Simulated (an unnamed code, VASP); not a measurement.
# CdSnO2: VASP beside the unnamed code

```xyz
4
Lattice="3.6051 0.0000 0.0000 -1.8026 3.1221 0.0000 0.0000 0.0000 6.0017" Properties=species:S:1:pos:R:3 pbc="T T T"
Cd    0.0000    0.0000    5.5898
Sn    0.0000    2.0814    2.4679
O     0.0000    2.0814    4.7795
O     1.8026    1.0407    1.3568
```

Change from the starting cell: species swapped into the YAgTe2 type (P3m1, No. 156).

Alike in both runs: functional PBE; k mesh 4 × 4 × 3; occupations gaussian, width 0.15 eV; no spin polarisation.

The unnamed code relaxed the structure, and its values are those at the end. VASP's run is a single point on that final structure, the one shown.

|  | VASP | unnamed code |
| --- | --- | --- |
| version | VASP 6.6.1 | unnamed code |
| potentials or method | VASP PAW PBE potentials, release 64 (Cd_sv_GW, Sn_d, O) | scalar-relativistic, plane waves, PAW |
| plane-wave cutoff (eV) | 700 | 420 |
| valence electrons in the cell | 46 | 46 |

```csv
,VASP,unnamed code,unnamed code less VASP
gap on the k mesh at the Fermi level (eV),0.53,0.53,0.000
least direct gap on the mesh (eV),1.30,1.30,0.000
pressure (GPa),-0.1,0.0,+0.06
rms of the force components (eV/Å),0.016,0.013,-0.0029
```

The k mesh is coarse, so the values compare programs but aren't converged.

Time and hardware:

|  | VASP | unnamed code |
| --- | --- | --- |
| wall time | not given | 27 s |
| run on | 1 core | 1 thread |
| processor | AMD EPYC 7R13 (Zen 3) | Intel Xeon Platinum 8259CL (Skylake/Cascade Lake) |
| launch command | `mpirun -np 1 vasp_std > vasp.out` | `dft run input.yaml --threads 1 --pin off --max-ram 2560MiB --backend cpu --events-out ev --progress --plain --runs-dir out` |

Each run was timed once on a shared host, so it is rough. The unnamed code's time covers its whole relaxation, of 8 steps. The unnamed code was a development build.
